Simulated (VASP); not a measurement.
# In2WSe3 (P-4m2) in VASP: single point with PBE

Aim: the single point of In2WSe3 with PBE.

All numbers are computed with VASP 6.6.1; they aren't measurements. Logs are shortened: lines on timing, memory, paths and dates and some standing lists are left out, and cuts for length are marked.

## (1) The cell of the first run

Symmetry: P-4m2, No. 115, tetragonal system. The conventional cell has a = 3.776 Å, b = 3.776 Å, c = 9.230 Å, α = 90.00°, β = 90.00°, γ = 90.00°. Within 3.8 Å of In (site symmetry 2mm) lie 7 Se at 2.80 to 3.21 Å and 2 W at 3.21 Å and 4 In at 3.78 Å. W (site symmetry -4m2) has 4 Se at 2.67 Å and 4 In at 3.21 Å within 3.5 Å. Within 4.0 Å of Se (site symmetry 2mm) lie 5 In at 2.80 to 3.19 Å and 10 Se at 3.55 to 3.93 Å and 2 W at 3.93 Å. Se (site symmetry -4m2) has 4 W at 2.67 Å and 4 In at 3.21 Å within 3.5 Å.

The cell was generated, and may not be a known phase.

## (2) Single point, PBE

The input, INCAR:

```
SYSTEM = In2WSe3
ALGO = Normal ; EDIFF = 1E-6
ENCUT = 500 ; GGA = PE
GGA_COMPAT = .FALSE. ; ISIF = 2
ISMEAR = 0 ; LASPH = .TRUE.
LCHARG = .TRUE. ; LELF = .TRUE.
LREAL = .FALSE. ; LVHAR = .TRUE.
LWAVE = .FALSE. ; NBANDS = 38
NELM = 120 ; PREC = Accurate
SIGMA = 0.15
```

The input, KPOINTS:

```
k-points
0
G
  3 3 2
  0 0 0
```

The input, POSCAR:

```
In2WSe3
1.0
    3.7755907599      0.0000000000      0.0000000000
    0.0000000000      3.7755907599      0.0000000000
    0.0000000000      0.0000000000      9.2295984970
In W Se
2 1 3
Direct
    0.0000000000      0.5000000000      0.7192890066
    0.5000000000      0.0000000000      0.2807109934
    0.0000000000      0.0000000000      0.0000000000
    0.0000000000      0.5000000000      0.3735354801
    0.5000000000      0.0000000000      0.6264645199
    0.5000000000      0.5000000000      0.0000000000
```

Potentials or basis: VASP PAW PBE potentials, release 64 (In_d, W_sv, Se).

Run with:

```console
$ cat potpaw_PBE.64/In_d/POTCAR potpaw_PBE.64/W_sv/POTCAR potpaw_PBE.64/Se/POTCAR > POTCAR
$ mpirun -np 1 vasp_std > vasp.out
```

OUTCAR:

```text
SYSTEM = In2WSe3
   EDIFF = 1E-6
   ENCUT = 500
   GGA = PE
   ISIF = 2
   ISMEAR = 0
   LASPH = .TRUE.
   LREAL = .FALSE.
   NELM = 120
   PREC = Accurate

 ion  position               nearest neighbor table
   1  0.000  0.500  0.719-   5 2.80   5 2.80   5 2.80   5 2.80   4 3.19   3 3.21   6 3.21   6 3.21
                             3 3.21
   2  0.500  0.000  0.281-   4 2.80   4 2.80   4 2.80   4 2.80   5 3.19   6 3.21   3 3.21   6 3.21
                             3 3.21
   3  0.000  0.000  0.000-   6 2.67   6 2.67   6 2.67   6 2.67   2 3.21   2 3.21   1 3.21   1 3.21

   4  0.000  0.500  0.374-   2 2.80   2 2.80   2 2.80   2 2.80   1 3.19
   5  0.500  0.000  0.626-   1 2.80   1 2.80   1 2.80   1 2.80   2 3.19
   6  0.500  0.500  0.000-   3 2.67   3 2.67   3 2.67   3 2.67   2 3.21   1 3.21   1 3.21   2 3.21

  LATTYP: Found a simple tetragonal cell.
 ALAT       =     3.7755907599
 C/A-ratio  =     2.4445442009

  Lattice vectors:

 A1 = (   3.7755907599,   0.0000000000,   0.0000000000)
 A2 = (   0.0000000000,   3.7755907599,   0.0000000000)
 A3 = (   0.0000000000,   0.0000000000,   9.2295984970)

Analysis of symmetry for initial positions (statically):
=====================================================================
 Subroutine PRICEL returns:
 Original cell was already a primitive cell.

 Routine SETGRP: Setting up the symmetry group for a
 simple tetragonal supercell.

 Subroutine GETGRP returns: Found  8 space group operations
 (whereof  8 operations were pure point group operations)
 out of a pool of 16 trial point group operations.

The static configuration has the point symmetry D_2d.

Analysis of symmetry for dynamics (positions and initial velocities):
=====================================================================
 Subroutine PRICEL returns:
 Original cell was already a primitive cell.

 Routine SETGRP: Setting up the symmetry group for a
 simple tetragonal supercell.

 Subroutine GETGRP returns: Found  8 space group operations
 (whereof  8 operations were pure point group operations)
 out of a pool of 16 trial point group operations.

The dynamic configuration has the point symmetry D_2d.

 Subroutine INISYM returns: Found  8 space group operations
 (whereof  8 operations are pure point group operations),
 and found     1 'primitive' translations

----------------------------------------------------------------------------------------

                                     Primitive cell

  volume of cell :     131.5687

  direct lattice vectors                    reciprocal lattice vectors
     3.775590760  0.000000000  0.000000000     0.264859214  0.000000000  0.000000000
     0.000000000  3.775590760  0.000000000     0.000000000  0.264859214  0.000000000
     0.000000000  0.000000000  9.229598497     0.000000000  0.000000000  0.108347075

  length of vectors
     3.775590760  3.775590760  9.229598497     0.264859214  0.264859214  0.108347075

  position of ions in fractional coordinates (direct lattice)
     0.000000000  0.500000000  0.719289007
     0.500000000  0.000000000  0.280710993
     0.000000000  0.000000000  0.000000000
     0.000000000  0.500000000  0.373535480
     0.500000000  0.000000000  0.626464520
     0.500000000  0.500000000  0.000000000

  ion indices of the primitive-cell ions
   primitive index   ion index
                 1           1
                 2           2
                 3           3
                 4           4
                 5           5
                 6           6

----------------------------------------------------------------------------------------

 KPOINTS: k-points

Automatic generation of k-mesh.
 Grid dimensions read from file:
 generate k-points for:    3    3    2

 Generating k-lattice:

  Cartesian coordinates                     Fractional coordinates (reciprocal lattice)
     0.088286405  0.000000000  0.000000000     0.333333333  0.000000000  0.000000000
     0.000000000  0.088286405  0.000000000     0.000000000  0.333333333  0.000000000
     0.000000000  0.000000000  0.054173537     0.000000000  0.000000000  0.500000000

  Length of vectors
     0.088286405  0.088286405  0.054173537

  Shift w.r.t. Gamma in fractional coordinates (k-lattice)
     0.000000000  0.000000000  0.000000000

 Subroutine IBZKPT returns following result:
 ===========================================

 Found      6 irreducible k-points:

 Following reciprocal coordinates:
            Coordinates               Weight
  0.000000  0.000000  0.000000      1.000000
  0.333333  0.000000  0.000000      4.000000
  0.333333  0.333333  0.000000      4.000000
  0.000000  0.000000  0.500000      1.000000
  0.333333  0.000000  0.500000      4.000000
  0.333333  0.333333  0.500000      4.000000
   k-points           NKPTS =      6   k-points in BZ     NKDIM =      6   number of bands    NBANDS=     38
   number of dos      NEDOS =    301   number of ions     NIONS =      6
   total plane-waves  NPLWV =  54880
   dimension x,y,z NGX =    28 NGY =   28 NGZ =   70
   dimension x,y,z NGXF=    56 NGYF=   56 NGZF=  140
   ions per type =               2   1   3
   NGX,Y,Z   is equivalent  to a cutoff of  12.33, 12.33, 12.61 a.u.
   NGXF,Y,Z  is equivalent  to a cutoff of  24.66, 24.66, 25.22 a.u.
 SYSTEM =  In2WSe3
   PREC   = accura    normal or accurate (medium, high low for compatibility)
   ISTART =      0    job   : 0-new  1-cont  2-samecut
   ICHARG =      2    charge: 1-file 2-atom 10-const
   ISPIN  =      1    spin polarized calculation?
   LNONCOLLINEAR =      F non collinear calculations
   LSORBIT =      F    spin-orbit coupling
   LASPH  =      T    aspherical Exc in radial PAW
   ENCUT  =  500.0 eV  36.75 Ry    6.06 a.u.   6.88  6.88 16.83*2*pi/ulx,y,z
   NELM   =    120;   NELMIN=  2; NELMDL= -5     # of ELM steps
   EDIFF  = 0.1E-05   stopping-criterion for ELM
   LREAL  =      F    real-space projection
   EDIFFG = 0.1E-04   stopping-criterion for IOM
   NSW    =      0    number of steps for IOM
   IBRION =     -1    ionic relax: 0-MD 1-quasi-New 2-CG
   NFREE  =      0    steps in history (QN), initial steepest desc. (CG)
   ISIF   =      2    stress and relaxation
   ISYM   =      2    0-nonsym 1-usesym 2-fastsym
   POTIM  = 0.5000    time-step for ionic-motion
   TEBEG  =    0.0;   TEEND  =   0.0 temperature during run
   PSTRESS=    0.0 pullay stress
   NELECT =      58.0000    total number of electrons
   NUPDOWN=      -1.0000    fix difference up-down
   EMIN   =  10.00;   EMAX   =-10.00  energy-range for DOS
   EFERMI =   0.00;   METHOD = LEGACY
   ISMEAR =     0;   SIGMA  =   0.15  broadening in eV -4-tet -1-fermi 0-gaus
   EFERMI_NEDOS =   21; number of points for ismear=-14 and -15
   IALGO  =     38    algorithm
   IMIX   =      4    mixing-type and parameters
     AMIX     =   0.40;   BMIX     =  1.00
     AMIX_MAG =   1.60;   BMIX_MAG =  1.00
  volume/ion in A,a.u.               =      21.93       147.98
  Fermi-wavevector in a.u.,A,eV,Ry     =   1.245948  2.354500 21.121503  1.552387
  Thomas-Fermi vector in A             =   2.380147
   LORBIT       =      0    0 simple, 1 ext, 2 COOP (PROOUT), +10 PAW based schemes
   GGA     = PE    functional components
   LHFCALC =     F    Hartree Fock is set to
   AEXX    =    0.0000 exact exchange contribution
   IVDW    =     0    specifies the selected vdW correction
   LEPSILON=     F    determine dielectric tensor
   LRPA    =     F    only Hartree local field effects (RPA)
 non-spin polarized calculation
 Gauss-broadening in eV      SIGMA  =   0.15
  energy-cutoff  :      500.00
  volume of cell :      131.57
 maximum number of plane-waves:      3360
 NGX is ok and might be reduce to    28

 number of electron      57.9999993 magnetization

 Free energy of the ion-electron system (eV)
  ---------------------------------------------------
  ext. energy  EPLUGINS =         0.00000000
  ---------------------------------------------------
  free energy    TOTEN  =       -26.42974437 eV

  energy without entropy =      -26.37796686  energy(sigma->0) =      -26.40385562

 E-fermi :   6.6660     XC(G=0): -10.6589

 val. band max:        6.6616715890   @ k =   0.0000   0.0000   0.0000
 cond. band min:       6.6950238760   @ k =   0.3333   0.0000   0.0000
 fundamental gap:      0.0333522870
 Fermi energy:         6.6659503532

 k-point     1 :       0.0000    0.0000    0.0000
  band No.  band energies     occupation
      1     -67.8755      2.00000
      2     -32.1538      2.00000
      3     -32.1538      2.00000
      4     -31.8361      2.00000
      5      -8.2467      2.00000
      6      -7.8859      2.00000
[... 30 lines left out ...]
     37      12.8183      0.00000
     38      13.1259      0.00000

 k-point     2 :       0.3333    0.0000    0.0000
  band No.  band energies     occupation
      1     -67.8751      2.00000
      2     -32.1805      2.00000
      3     -32.1498      2.00000
      4     -31.8341      2.00000
      5      -7.8889      2.00000
      6      -7.7999      2.00000
[... 30 lines left out ...]
     37      11.7047      0.00000
     38      12.0517      0.00000

 k-point     3 :       0.3333    0.3333    0.0000
  band No.  band energies     occupation
      1     -67.8746      2.00000
      2     -32.1763      2.00000
      3     -32.1759      2.00000
      4     -31.8322      2.00000
      5      -7.9649      2.00000
      6      -7.9592      2.00000
[... 30 lines left out ...]
     37      12.3840      0.00000
     38      12.6173      0.00000

 k-point     4 :       0.0000    0.0000    0.5000
  band No.  band energies     occupation
      1     -67.8755      2.00000
      2     -32.1538      2.00000
      3     -32.1538      2.00000
      4     -31.8361      2.00000
      5      -8.2334      2.00000
      6      -7.8603      2.00000
[... 30 lines left out ...]
     37      12.1695      0.00000
     38      13.5421      0.00000

 k-point     5 :       0.3333    0.0000    0.5000
  band No.  band energies     occupation
      1     -67.8751      2.00000
      2     -32.1805      2.00000
      3     -32.1498      2.00000
      4     -31.8341      2.00000
      5      -7.9163      2.00000
      6      -7.7813      2.00000
[... 30 lines left out ...]
     37      11.7608      0.00000
     38      12.4189      0.00000

 k-point     6 :       0.3333    0.3333    0.5000
  band No.  band energies     occupation
      1     -67.8746      2.00000
      2     -32.1763      2.00000
      3     -32.1759      2.00000
      4     -31.8322      2.00000
      5      -7.9657      2.00000
      6      -7.9632      2.00000
[... 30 lines left out ...]
     37      11.8082      0.00000
     38      12.8193      0.00000

------------------------ aborting loop because EDIFF is reached ----------------------------------------

  FORCE on cell =-STRESS in cart. coord.  units (eV):
  Direction    XX          YY          ZZ          XY          YZ          ZX
  --------------------------------------------------------------------------------------
  -------------------------------------------------------------------------------------
  Total        0.0376662      0.0376662      0.0923926      0.0000000     -0.0000000      0.0000000
  in kB        0.4586800      0.4586800      1.1251108      0.0000000     -0.0000000      0.0000000
  external PRESSURE =       0.6808236 kB  Pullay stress =       0.0000000 kB

 VOLUME and BASIS-vectors are now :
 -----------------------------------------------------------------------------
  energy-cutoff  :      500.00
  volume of cell :      131.57
      direct lattice vectors                 reciprocal lattice vectors
     3.775590760  0.000000000  0.000000000     0.264859214  0.000000000  0.000000000
     0.000000000  3.775590760  0.000000000     0.000000000  0.264859214  0.000000000
     0.000000000  0.000000000  9.229598497     0.000000000  0.000000000  0.108347075

 POSITION                                       TOTAL-FORCE (eV/Angst)
 -----------------------------------------------------------------------------------
      0.00000      1.88780      6.63875         0.000000      0.000000      0.014420
      1.88780      0.00000      2.59085         0.000000      0.000000     -0.014420
      0.00000      0.00000      0.00000        -0.000000      0.000000      0.000000
      0.00000      1.88780      3.44758         0.000000     -0.000000      0.018320
      1.88780      0.00000      5.78202         0.000000      0.000000     -0.018320
      1.88780      1.88780      0.00000         0.000000      0.000000      0.000000
 -----------------------------------------------------------------------------------
    total drift:                               -0.000000      0.000000      0.000000

  FREE ENERGIE OF THE ION-ELECTRON SYSTEM (eV)
  ---------------------------------------------------
  free  energy   TOTEN  =       -26.4297443676 eV

  energy  without entropy=      -26.3779668645  energy(sigma->0) =      -26.40385562
```

Wall time 43 s (1 thread of Intel Xeon 8481C, shared host); peak memory 0.24 GiB.

What came out:

```yaml
Free_energy: -26.4297 eV
Pressure: 0.1 GPa
Largest_force: 0.018 eV/Å
Band_gap_on_the_k_mesh: zero (bands 29 and 30 overlap by 0.54 eV)
```

Forces in eV/Å, atoms in the order of the input:
```
In   0.000  0.000  0.014
In   0.000  0.000 -0.014
W    0.000  0.000  0.000
Se   0.000  0.000  0.018
Se   0.000  0.000 -0.018
Se   0.000  0.000  0.000
```

Caveat: the k points lie up to 0.55 Å⁻¹ apart, too coarse for converged energies and pressures of a metal; spin-orbit coupling is left out, which moves the levels of the heavy elements.

The gap in the log of VASP goes by the Fermi energy; the results here count the filled bands.